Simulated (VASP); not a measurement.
A run of VASP 6.6.1 is set up as follows.

File POSCAR:

```
Sn2TeS
1.0
    4.3218307399      0.0000000000      0.0000000000
    0.0000000000      4.3218307399      0.0000000000
    0.0000000000      0.0000000000      6.1499981106
S Sn Te
1 2 1
Direct
    0.0000000000      0.0000000000      0.0000000000
    0.0000000000      0.0000000000      0.5000000000
    0.5000000000      0.5000000000      0.0000000000
    0.5000000000      0.5000000000      0.5000000000
```

The input INCAR.step1:

```
ALGO = Normal ; EDIFF = 1E-5
ENCUT = 520 ; GGA = PE
ISIF = 2 ; ISMEAR = 0
LASPH = True ; LCHARG = False
LREAL = False ; LWAVE = True
NBANDS = 28 ; NELM = 100
PREC = Accurate ; SIGMA = 0.01
```

INCAR.step2

```
ALGO = Normal ; EDIFF = 1E-7
ENCUT = 520 ; GGA = PE
HFSCREEN = 0.2079 ; ISIF = 2
ISMEAR = 0 ; ISTART = 1
LASPH = True ; LCHARG = False
LHFCALC = True ; LREAL = False
LWAVE = False ; NBANDS = 28
NELM = 100 ; PREC = Accurate
PRECFOCK = Normal ; SIGMA = 0.01
```

KPOINTS

```
k-points
0
Gamma
  4 4 2
```

Potentials or basis: VASP PAW PBE potentials, release 64 (S, Sn_d, Te).

Command:

```sh
$ cat potpaw_PBE.64/S/POTCAR potpaw_PBE.64/Sn_d/POTCAR potpaw_PBE.64/Te/POTCAR > POTCAR
$ cp INCAR.step1 INCAR
$ mpirun -np 1 vasp_std > vasp.out
$ cp INCAR.step2 INCAR
$ mpirun -np 1 vasp_std > vasp.out
```

(1) Predict the band gap on the k mesh.

(2) What does it give for the pressure?

## Answers

(1) 0.37 eV.

(2) -0.3 GPa.

Caveat: the k points lie up to 0.51 Å⁻¹ apart; the PAW data sets were made with another functional, which shifts forces and pressure a little; spin-orbit coupling is left out, which moves the levels of the heavy elements.

Cost: the HSE06 single point behind this (4 atoms in its input) took 2.3 h of wall time on one MPI rank of virtual AMD Turin. The host was shared, so the time is rough.
